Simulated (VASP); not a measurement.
LiSb3, 4 atoms in the cell. It takes space group Pm-3m (No. 221, cubic). Conventional cell: a = 4.977 Å, b = 4.977 Å, c = 4.977 Å, α = 90.00°, β = 90.00°, γ = 90.00°. Within 3.3 Å of Li (site symmetry m-3m) lie 6 Sb at 2.49 Å. Within 3.3 Å of Sb (site symmetry 4/mmm) lie 2 Li at 2.49 Å. 

| Item | Value |
| --- | --- |
| Program | VASP 6.6.1 |
| Task | single point |
| Functional | PBEsol |
| Potentials or basis | VASP PAW PBE potentials, release 64 (Li_sv, Sb) |
| Cutoff | 750 eV |
| k mesh | 4 × 4 × 4 |
| Occupations | gaussian, width 0.01 eV |
| Spin | no spin polarisation |
| Dipole correction | no |
| Further INCAR settings | ALGO = Normal; EDIFF = 1e-06; NBANDS = 17 |

Potentials or basis: VASP PAW PBE potentials, release 64 (Li_sv, Sb).

Run with:

```sh
$ cat potpaw_PBE.64/Li_sv/POTCAR potpaw_PBE.64/Sb/POTCAR > POTCAR
$ mpirun -np 1 vasp_std > vasp.out
```

Hardware: 1 thread of Intel(R) Xeon(R) Processor (Emerald Rapids) (shared host).

Problem. Estimate the wall time of this run.

Solution. It took 50 s on 1 thread of Intel(R) Xeon(R) Processor (Emerald Rapids) (shared host), peak memory 0.31 GiB. Counts: scf iterations 13, k points 10.
